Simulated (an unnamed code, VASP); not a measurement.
## C in VASP and in the unnamed code

INCAR

```
  ALGO = Normal
  EDIFF = 1E-7
  ENCUT = 520
  GGA = PS
  ISIF = 2
  ISMEAR = 0
  LASPH = T
  LCHARG = T
  LELF = T
  LREAL = Auto
  LVHAR = T
  LWAVE = F
  NBANDS = 43
  NELM = 80
  PREC = Accurate
  SIGMA = 0.05
```

The input KPOINTS:

```
k-points
0
Gamma
  6 6 6
```

Contents of POSCAR:

```
C
1.0
    0.0000000000      3.5537981836     -3.5537981836
   -3.5537981836      0.0000000000     -3.5537981836
   -3.5537981836      3.5537981836      0.0000000000
C
15
Direct
    0.2500000000      0.7500000000      0.2500000000
    0.7500000000      0.2500000000      0.2500000000
    0.2500000000      0.2500000000      0.2500000000
    0.7500000000      0.7500000000      0.7500000000
    0.2500000000      0.7500000000      0.7500000000
    0.7500000000      0.2500000000      0.7500000000
    0.2500000000      0.2500000000      0.7500000000
    0.8750000000      0.3750000000      0.3750000000
    0.3750000000      0.3750000000      0.3750000000
    0.9397886275      0.9397886275      0.1985477450
    0.3750000000      0.8750000000      0.3750000000
    0.8750000000      0.3750000000      0.8750000000
    0.3750000000      0.3750000000      0.8750000000
    0.8750000000      0.8750000000      0.8750000000
    0.3750000000      0.8750000000      0.8750000000
```

Input for the unnamed code:

```yaml
crystal:
  lattice:
    - [0.0, 3.5537981836, -3.5537981836]
    - [-3.5537981836, 0.0, -3.5537981836]
    - [-3.5537981836, 3.5537981836, 0.0]
  atoms:
    - { symbol: C, position: [0.25, 0.75, 0.25] }
    - { symbol: C, position: [0.75, 0.25, 0.25] }
    - { symbol: C, position: [0.25, 0.25, 0.25] }
    - { symbol: C, position: [0.75, 0.75, 0.75] }
    - { symbol: C, position: [0.25, 0.75, 0.75] }
    - { symbol: C, position: [0.75, 0.25, 0.75] }
    - { symbol: C, position: [0.25, 0.25, 0.75] }
    - { symbol: C, position: [0.875, 0.375, 0.375] }
    - { symbol: C, position: [0.375, 0.375, 0.375] }
    - { symbol: C, position: [0.9397886275, 0.9397886275, 0.198547745] }
    - { symbol: C, position: [0.375, 0.875, 0.375] }
    - { symbol: C, position: [0.875, 0.375, 0.875] }
    - { symbol: C, position: [0.375, 0.375, 0.875] }
    - { symbol: C, position: [0.875, 0.875, 0.875] }
    - { symbol: C, position: [0.375, 0.875, 0.875] }
basis:
  ecutwfc: 420
kpoints:
  mp_grid: { grid: [6, 6, 6] }
hamiltonian:
  xc: pbesol
  pseudopotentials: { kind: paw, paw: { folder: soft_1 } }
scf:
  occupations: { method: gaussian, width: 0.05 }
output:
  forces: true
  stress: true
  eigenvalues: true
```

Change from the starting cell: C vacancy; atom 10 moved 0.125 of the way to it and -0.700 Å across, host rigid.

Alike in both runs: task single point; functional PBEsol; k mesh 6 × 6 × 6; occupations gaussian, width 0.05 eV; no spin polarisation.

```csv
,VASP,unnamed code
version,VASP 6.6.1,unnamed code
potentials or method,"VASP PAW PBE potentials, release 64 (C)","scalar-relativistic, plane waves, PAW"
plane-wave cutoff (eV),520,420
valence electrons in the cell,60,60
```

|  | VASP | unnamed code | unnamed code less VASP |
| --- | --- | --- | --- |
| gap on the k mesh at the Fermi level (eV) | none | none | - |
| pressure (GPa) | 1.7 | 0.6 | -1.10 |
| traceless stress, the component that is largest in VASP (GPa) | 15.08 | 15.15 | +0.070 |
| rms of the force components (eV/Å) | 1.880 | 1.882 | +0.0017 |

VASP's potentials were made for PBE, not for PBEsol, and the unnamed code warns of the same on its side. Atom by atom the forces differ by 0.018 eV/Å (rms over components). A gap of «none» marks a metal or a gap that the smearing closes. The functional is the same, so the differences come from potentials, cutoffs and numerics.

Cost of the runs:

|  | VASP | unnamed code |
| --- | --- | --- |
| wall time | not given | 14 s |
| run on | 1 core | 4 threads |
| processor | AMD EPYC 7R43 (Zen 3) | Arm Neoverse N1 |
| launch command | `mpirun -np 1 vasp_std > vasp.out` | `dft run input.yaml --threads 4 --pin off --max-ram 8192MiB --backend cpu --events-out ev --progress --plain --runs-dir out` |

Each run was timed once on a host shared with other jobs, which can slow it. A time includes anything else that the run computed. The unnamed code was a development build. These times show the scale of the cost.
